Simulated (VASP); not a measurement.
# W7C8 (a cell with a defect) in VASP: further runs

W7C8 (a cell with a defect) is run at these levels: PBE; tasks: single point.

Everything below comes from runs of VASP 6.6.1. Logs are shortened: lines on timing, memory, paths and dates and some standing lists are left out, and cuts for length are marked.

### 1 The cell of the first run

The cell holds a defect, 15 atoms: a = 5.844 Å, b = 5.844 Å, c = 5.693 Å, α = 90.00°, β = 90.00°, γ = 120.00°.

### 2 Single point, PBE

The input, INCAR:

```
SYSTEM = W7C8
PREC = Accurate
ENCUT = 520
EDIFF = 1E-6
ISMEAR = 1
SIGMA = 0.1
LREAL = .FALSE.
LASPH = .TRUE.
NELM = 120
ALGO = Normal
ISIF = 2
LWAVE = .FALSE.
LCHARG = .FALSE.
GGA = PE
NBANDS = 78
GGA_COMPAT = .FALSE.
```

The input, KPOINTS:

```
Automatic mesh
0
G
  4 4 3
  0 0 0
```

The input, POSCAR:

```
W7C8
1.0
    5.8441481200      0.0000000000      0.0000000000
   -2.9220740600      5.0611807400      0.0000000000
    0.0000000000      0.0000000000      5.6926482400
W C
7 8
Direct
   -0.0010804854     -0.0011301884      0.0003152071
   -0.4958725459     -0.5063255333      0.5003157277
    0.0004750715      0.4996488355      0.0003180277
   -0.0114829734      0.4936586937      0.5003155281
    0.4981425427     -0.0026864575      0.0003177287
    0.5041120253      0.0092709512      0.5003153467
    0.4981397958      0.4996439216      0.0003180888
    0.3467825234      0.1728031296      0.2400255298
    0.3467879156      0.1728034143      0.7606338123
    0.3322517664      0.6655370672      0.2641332885
    0.3322514416      0.6655331058      0.7364974150
    0.8249788438      0.1728043307      0.2400231329
    0.8249751278      0.1728050933      0.7606340943
    0.8249824785      0.6509937363      0.2400235917
    0.8249799543      0.6509867650      0.7606321616
```

Potentials or basis: VASP PAW PBE potentials, release 64 (W_sv, C).

The run is started by

```console
$ cat potpaw_PBE.64/W_sv/POTCAR potpaw_PBE.64/C/POTCAR > POTCAR
$ mpirun -np 1 vasp_std > vasp.out
```

OUTCAR:

```text
SYSTEM = W7C8
   PREC = Accurate
   ENCUT = 520
   EDIFF = 1E-6
   ISMEAR = 1
   LREAL = .FALSE.
   LASPH = .TRUE.
   NELM = 120
   ISIF = 2
   GGA = PE

 ion  position               nearest neighbor table
   1  0.999  0.999  0.000-   9 2.23  13 2.23  15 2.23   8 2.23  12 2.23  14 2.23   7 2.92   3 2.92
                             5 2.92   5 2.92   3 2.92   7 2.92
   2  0.504  0.494  0.500-  14 2.20   8 2.20  15 2.20   9 2.20  11 2.20  10 2.20   6 2.83   4 2.83
                             7 2.85   7 2.85   4 3.01   6 3.01
   3  0.000  0.500  0.000-  15 2.15  13 2.15  14 2.15  12 2.15  10 2.25  11 2.25   4 2.85   4 2.85
                             5 2.91   7 2.91   1 2.92   1 2.92   7 2.94   5 2.94
   4  0.989  0.494  0.500-  12 2.20  14 2.20  13 2.20  15 2.20  11 2.20  10 2.20   6 2.83   2 2.83
                             3 2.85   3 2.85   2 3.01   6 3.01
   5  0.498  0.997  0.000-  13 2.15   9 2.15  12 2.15   8 2.15  10 2.25  11 2.25   6 2.85   6 2.85
                             3 2.91   7 2.91   1 2.92   1 2.92   7 2.94   3 2.94
   6  0.504  0.009  0.500-   8 2.20  12 2.20   9 2.20  13 2.20  10 2.20  11 2.20   2 2.83   4 2.83
                             5 2.85   5 2.85   4 3.01   2 3.01
   7  0.498  0.500  0.000-   9 2.15  15 2.15   8 2.15  14 2.15  10 2.25  11 2.25   2 2.85   2 2.85
                             3 2.91   5 2.91   1 2.92   1 2.92   5 2.94   3 2.94
   8  0.347  0.173  0.240-   7 2.15   5 2.15   6 2.20   2 2.20   1 2.23
   9  0.347  0.173  0.761-   7 2.15   5 2.15   6 2.20   2 2.20   1 2.23
  10  0.332  0.666  0.264-   6 2.20   4 2.20   2 2.20   3 2.25   5 2.25   7 2.25
  11  0.332  0.666  0.736-   4 2.20   2 2.20   6 2.20   3 2.25   7 2.25   5 2.25
  12  0.825  0.173  0.240-   5 2.15   3 2.15   4 2.20   6 2.20   1 2.23
  13  0.825  0.173  0.761-   5 2.15   3 2.15   4 2.20   6 2.20   1 2.23
  14  0.825  0.651  0.240-   3 2.15   7 2.15   2 2.20   4 2.20   1 2.23
  15  0.825  0.651  0.761-   3 2.15   7 2.15   2 2.20   4 2.20   1 2.23

  LATTYP: Found a hexagonal cell.
 ALAT       =     5.8441481200
 C/A-ratio  =     0.9740766529

  Lattice vectors:

 A1 = (   5.8441481200,   0.0000000000,   0.0000000000)
 A2 = (  -2.9220740600,   5.0611807400,   0.0000000000)
 A3 = (   0.0000000000,   0.0000000000,   5.6926482400)

Analysis of symmetry for initial positions (statically):
=====================================================================
 Subroutine PRICEL returns:
 Original cell was already a primitive cell.

 Routine SETGRP: Setting up the symmetry group for a
 hexagonal supercell.

 Subroutine GETGRP returns: Found  1 space group operations
 (whereof  1 operations were pure point group operations)
 out of a pool of 24 trial point group operations.

The static configuration has the point symmetry C_1 .

[... 160 lines left out ...]
  Fermi-wavevector in a.u.,A,eV,Ry     =   1.501851  2.838087 30.688703  2.255556
  Thomas-Fermi vector in A             =   2.613168
   LORBIT       =      0    0 simple, 1 ext, 2 COOP (PROOUT), +10 PAW based schemes
   GGA     = PE    functional components
   LHFCALC =     F    Hartree Fock is set to
   AEXX    =    0.0000 exact exchange contribution
   IVDW    =     0    specifies the selected vdW correction
   LEPSILON=     F    determine dielectric tensor
   LRPA    =     F    only Hartree local field effects (RPA)
 non-spin polarized calculation
 Methfessel and Paxton  Order N= 1 SIGMA  =   0.10
  energy-cutoff  :      520.00
  volume of cell :      168.38
 maximum number of plane-waves:      4555
 NGX is ok and might be reduce to    48

 number of electron     130.0000011 magnetization

 Free energy of the ion-electron system (eV)
  ---------------------------------------------------
  ext. energy  EPLUGINS =         0.00000000
  ---------------------------------------------------
  free energy    TOTEN  =      -160.58249604 eV

  energy without entropy =     -160.57814297  energy(sigma->0) =     -160.58104502

 E-fermi :   9.4664     XC(G=0): -13.0150

 val. band max:        9.4221516025   @ k =   0.2500   0.0000   0.0000
 cond. band min:       9.4748130677   @ k =   0.5000   0.5000   0.0000
 fundamental gap:      0.0526614653
 Fermi energy:         9.4663698143

 k-point     1 :       0.0000    0.0000    0.0000
  band No.  band energies     occupation
      1     -64.8814      2.00000
      2     -64.8385      2.00000
      3     -64.8383      2.00000
      4     -64.5225      2.00000
      5     -64.4797      2.00000
      6     -64.4796      2.00000
[... 1909 lines left out ...]
     76      13.2069      0.00000
     77      13.2608      0.00000

 [... further k-points ...]

 [bands above 77 left out]

------------------------ aborting loop because EDIFF is reached ----------------------------------------

  FORCE on cell =-STRESS in cart. coord.  units (eV):
  Direction    XX          YY          ZZ          XY          YZ          ZX
  --------------------------------------------------------------------------------------
  -------------------------------------------------------------------------------------
  Total        0.1003558      0.1024306    -10.1298570      0.0018453     -0.0000051      0.0001719
  in kB        0.9549168      0.9746593    -96.3887812      0.0175585     -0.0000486      0.0016359
  external PRESSURE =     -31.4864017 kB  Pullay stress =       0.0000000 kB

 VOLUME and BASIS-vectors are now :
 -----------------------------------------------------------------------------
  energy-cutoff  :      520.00
  volume of cell :      168.38
      direct lattice vectors                 reciprocal lattice vectors
     5.844148120  0.000000000  0.000000000     0.171111337  0.098791177  0.000000000
    -2.922074060  5.061180740  0.000000000     0.000000000  0.197582353  0.000000000
     0.000000000  0.000000000  5.692648240     0.000000000  0.000000000  0.175665166

 POSITION                                       TOTAL-FORCE (eV/Angst)
 -----------------------------------------------------------------------------------
      2.91906      5.05546      0.00179        -0.000123     -0.000316      0.000555
      1.50364      2.49858      2.84812        -0.000857     -0.000165      0.000404
     -1.45723      2.52881      0.00181         0.013991      0.007727      0.000443
      4.33453      2.49850      2.84812         0.000269      0.000663      0.000428
     -0.00301      5.04758      0.00181        -0.000457     -0.016211      0.000563
      2.91901      0.04692      2.84812         0.000262     -0.000789      0.000513
      1.45121      2.52879      0.00181        -0.013939      0.008192      0.000462
      1.52170      0.87459      1.36638        -0.017436     -0.010003      0.020552
      1.52174      0.87459      4.33002        -0.017606     -0.009895     -0.021933
     -0.00302      3.36840      1.50362         0.000181     -0.000138     -0.004878
     -0.00301      3.36838      4.19262         0.000051      0.000105      0.005194
      4.31635      0.87459      1.36637         0.017885     -0.010256      0.020636
      4.31633      0.87460      4.33002         0.018028     -0.010202     -0.021863
      2.91907      3.29480      1.36637        -0.000090      0.020568      0.020728
      2.91907      3.29476      4.33001        -0.000160      0.020721     -0.021803
 -----------------------------------------------------------------------------------
    total drift:                               -0.000113      0.000193     -0.000130

  FREE ENERGIE OF THE ION-ELECTRON SYSTEM (eV)
  ---------------------------------------------------
  free  energy   TOTEN  =      -160.5824960436 eV

  energy  without entropy=     -160.5781429722  energy(sigma->0) =     -160.58104502
```

It took 12 min on 1 thread of Oxide Virtual Turin-like, shared host; peak memory 0.39 GiB.

Results:

```yaml
Free_energy: -160.5825 eV
Pressure: -3.1 GPa
Largest_force: 0.030 eV/Å
Band_gap_on_the_k_mesh: zero (bands 65 and 66 overlap by 0.65 eV)
```

Forces on the atoms (eV/Å):
```
W    0.000  0.000  0.001
W   -0.001  0.000  0.000
W    0.014  0.008  0.000
W    0.000  0.001  0.000
W    0.000 -0.016  0.001
W    0.000 -0.001  0.001
W   -0.014  0.008  0.000
C   -0.017 -0.010  0.021
C   -0.018 -0.010 -0.022
C    0.000  0.000 -0.005
C    0.000  0.000  0.005
C    0.018 -0.010  0.021
C    0.018 -0.010 -0.022
C    0.000  0.021  0.021
C    0.000  0.021 -0.022
```

Caveat: the k points lie up to 0.37 Å⁻¹ apart, too coarse for converged energies and pressures of a metal; spin-orbit coupling is left out, which moves the levels of the heavy elements.

### 3 Single point, PBE

The input, INCAR:

```
ALGO = Normal ; EDIFF = 1E-6
ENCUT = 520 ; GGA = PE
GGA_COMPAT = F ; ISIF = 2
ISMEAR = 1 ; LASPH = T
LCHARG = F ; LREAL = F
LWAVE = F ; NBANDS = 78
NELM = 120 ; PREC = Accurate
SIGMA = 0.1
```

The input, KPOINTS:

```
k-points
0
Gamma
  4 4 3
```

The input, POSCAR:

```
W7C8
1.0
    5.8441481200      0.0000000000      0.0000000000
   -2.9220740600      5.0611807400      0.0000000000
    0.0000000000      0.0000000000      5.6926482400
W C
7 8
Direct
   -0.0032127653     -0.0005297183      0.0009607128
    0.0027635293     -0.0065048062      0.5009578811
   -0.0032120259      0.4971418982      0.0009615911
    0.0027631150      0.5090928644      0.5009594621
    0.4991166619     -0.0005295207      0.0009612398
    0.4871649301     -0.0065059917      0.5009596377
    0.4975630600      0.4986931172      0.0009584291
    0.3236331264      0.1508349611      0.2406711151
    0.3236332497      0.1508304167      0.7612685375
    0.3236314108      0.6726280240      0.2406707638
    0.3236330160      0.6726264433      0.7612660782
    0.8308962699      0.1653616109      0.2647746596
    0.8308986125      0.1653608205      0.7371456698
    0.8454284182      0.6726280240      0.2406726961
    0.8454331105      0.6726278264      0.7612674835
```

Potentials or basis: VASP PAW PBE potentials, release 64 (W_sv, C).

The run is started by

```console
$ cat potpaw_PBE.64/W_sv/POTCAR potpaw_PBE.64/C/POTCAR > POTCAR
$ mpirun -np 1 vasp_std > vasp.out
```

It took 5 min on 1 thread of Oxide Virtual Turin-like, shared host; peak memory 0.3 GiB.

The run converged. Its results:

```
Free energy            : -160.5825 eV
Pressure               : -3.2 GPa
Largest force          : 0.029 eV/Å
Band gap on the k mesh : zero (bands 65 and 66 overlap by 0.65 eV)
```

Forces in eV/Å, atoms in the order of the input:
```
W   -0.014  0.008  0.000
W   -0.001  0.000  0.000
W    0.000 -0.016  0.000
W    0.000 -0.001  0.000
W    0.014  0.008  0.000
W    0.001  0.000  0.000
W    0.000  0.000  0.001
C    0.000  0.020  0.020
C    0.000  0.020 -0.021
C    0.017 -0.010  0.020
C    0.017 -0.010 -0.021
C    0.000  0.000 -0.005
C    0.000  0.000  0.005
C   -0.017 -0.010  0.020
C   -0.017 -0.010 -0.021
```

Stress tensor (GPa, compression positive):
```
 0.09  0.00  0.00
 0.00  0.09  0.00
 0.00  0.00 -9.64
```

Levels at points of the mesh, in eV from the Fermi level:
```tsv
k point	band 63	band 64	band 65	band 66	band 67	band 68
(0.00, 0.00, 0.00)	-0.35	0.19	0.37	0.56	0.56	1.31
(0.50, 0.00, 0.00)	-1.14	-1.03	-0.77	0.01	0.19	1.19
```

Caveat: the k points lie up to 0.37 Å⁻¹ apart, too coarse for converged energies and pressures of a metal; spin-orbit coupling is left out, which moves the levels of the heavy elements.

The gap in the log of VASP goes by the Fermi energy; the results here count the filled bands.